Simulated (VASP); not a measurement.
Input of a VASP 6.6.1 run:

Contents of INCAR:

```
SYSTEM = ZnSn2N3
PREC     = Accurate       ! precision mode
ENCUT    = 520            ! plane-wave cutoff, eV
EDIFF    = 1E-6           ! SCF threshold, eV
ISMEAR   = 0              ! smearing method
SIGMA    = 0.1            ! smearing width, eV
LREAL    = .FALSE.        ! projectors in reciprocal space
LASPH    = .TRUE.         ! aspherical terms in the spheres
NELM     = 80             ! most SCF steps
ALGO     = Normal         ! electronic algorithm
ISIF     = 2              ! what is computed and relaxed
LWAVE    = .FALSE.        ! write WAVECAR
LCHARG   = .FALSE.        ! write CHGCAR
GGA      = PE             ! functional
NBANDS   = 67             ! bands
```

The input KPOINTS:

```
Automatic mesh
0
G
  6 4 2
  0 0 0
```

POSCAR

```
ZnSn2N3
1.0
    3.3099751056     -0.1123958698     -0.2291566161
    0.1334529207     -5.4732406265      0.0079487415
    0.5799951825     -0.4182606956     -9.7596310540
Zn Sn N
2 4 6
Direct
    0.4287759041      0.4740371160      0.4945359942
    0.8224178732      0.0385171001      0.9917992050
    0.6548174262      0.9336654223      0.3070203092
    0.3701219721      0.4341292848      0.8349096437
    0.2412826553      0.5083279351      0.1497887464
    0.9634325604      0.9485888202      0.6265913685
    0.5082050186      0.1177811332      0.5031246827
    0.7318899166      0.7517166391      0.1057337787
    0.7611790602      0.2460753698      0.1715430965
    0.4558439107      0.6804959765      0.6594704103
    0.1583687053      0.6893531573      0.3548120110
    0.9036649971      0.1773120454      0.8006707538
```

Potentials or basis: VASP PAW PBE potentials, release 64 (Zn, Sn_d, N).

The run is started by

```bash
$ cat potpaw_PBE.64/Zn/POTCAR potpaw_PBE.64/Sn_d/POTCAR potpaw_PBE.64/N/POTCAR > POTCAR
$ mpirun -np 1 vasp_std > vasp.out
```

Q: What does it give for the pressure?

A: 0.3 GPa.

Q: What does it give for the largest force?

A: 0.052 eV/Å.

Forces in eV/Å, atoms in the order of the input:
```
Zn   0.005 -0.004  0.010
Zn   0.008 -0.027  0.015
Sn  -0.004 -0.008  0.004
Sn   0.005 -0.023 -0.023
Sn   0.015 -0.001  0.020
Sn   0.005  0.002  0.007
N   -0.001  0.041  0.005
N   -0.004  0.045 -0.023
N    0.006  0.000 -0.026
N    0.006 -0.003 -0.039
N   -0.034 -0.011 -0.002
N   -0.006 -0.010  0.051
```

Timing: the PBE single point behind this (12 atoms in its input) took 8.7 min of wall time on one MPI rank of Intel Xeon (Emerald Rapids). The host was shared, so the time is rough.
